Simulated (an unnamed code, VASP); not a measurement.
**Two plane-wave programs on Cu**

INCAR

```
ALGO     = Normal         # electronic algorithm
EDIFF    = 1E-6           # SCF threshold, eV
ENCUT    = 520            # plane-wave cutoff, eV
GGA      = CA             # functional
ISIF     = 2              # what is computed and relaxed
ISMEAR   = 0              # smearing method
LASPH    = T              # aspherical terms in the spheres
LCHARG   = F              # write CHGCAR
LREAL    = F              # projectors in reciprocal space
LWAVE    = F              # write WAVECAR
NBANDS   = 12             # bands
NELM     = 100            # most SCF steps
PREC     = Accurate       # precision mode
SIGMA    = 0.15           # smearing width, eV
```

File KPOINTS:

```
k-points
0
Gamma
  24 24 24
```

POSCAR

```
Cu
1.0
   -1.3431924004      1.3431924004      1.4236496252
    1.3431924004     -1.3431924004      1.4236496252
    1.3431924004      1.3431924004     -1.4236496252
Cu
1
Direct
    0.0000000000      0.0000000000      0.0000000000
```

Input for the unnamed code:

```yaml
crystal:
  lattice:
    - [-1.3431924004, 1.3431924004, 1.4236496252]
    - [1.3431924004, -1.3431924004, 1.4236496252]
    - [1.3431924004, 1.3431924004, -1.4236496252]
  atoms:
    - { symbol: Cu, position: [0.0, 0.0, 0.0] }
basis:
  ecutwfc: 520.0
kpoints:
  mp_grid: { grid: [24, 24, 24] }
hamiltonian:
  xc: lda
  pseudopotentials: { kind: paw, paw: { folder: soft_1 } }
scf:
  occupations: { method: gaussian, width: 0.15 }
output:
  forces: true
  stress: true
  eigenvalues: true
```

Alike in both runs: task single point; functional LDA; k mesh 24 × 24 × 24; occupations gaussian, width 0.15 eV; no spin polarisation.

|  | VASP | unnamed code |
| --- | --- | --- |
| version | VASP 6.6.1 | unnamed code |
| potentials or method | VASP PAW LDA potentials, release 64 (Cu) | scalar-relativistic, plane waves, PAW |
| plane-wave cutoff (eV) | 520 | 520 |
| valence electrons in the cell | 11 | 19 |

The unnamed code gave:

```
gap on the k mesh at the Fermi level (eV)                     : none
pressure (GPa)                                                : 13.3
traceless stress, the component that is largest in VASP (GPa) : 0.75
```

Which values does VASP return?

gap on the k mesh at the Fermi level (eV): none; pressure (GPa): 14.3; traceless stress, the component that is largest in VASP (GPa): 0.77.

The unnamed code warns that its potentials were made for another functional, while VASP's fit it. LDA's correlation is that of Perdew and Zunger in VASP and of Perdew and Wang (1992) in the unnamed code. A gap of «none» marks a metal or a gap that the smearing closes. VASP's potentials hold 11 valence electrons a cell and the unnamed code's 19, so a difference there can come from the potentials and not from the codes.

Time and hardware:

- unnamed code: 4.1 s of wall time on 1 thread of an AMD EPYC 9R45 (Zen 5), started by `dft run input.yaml --threads 1 --pin off --max-ram 2048MiB --backend cpu --events-out ev --progress --plain --runs-dir out`.

Each run was timed once on a shared host, so it is rough. A time includes anything else that the run computed. The unnamed code was a development build.
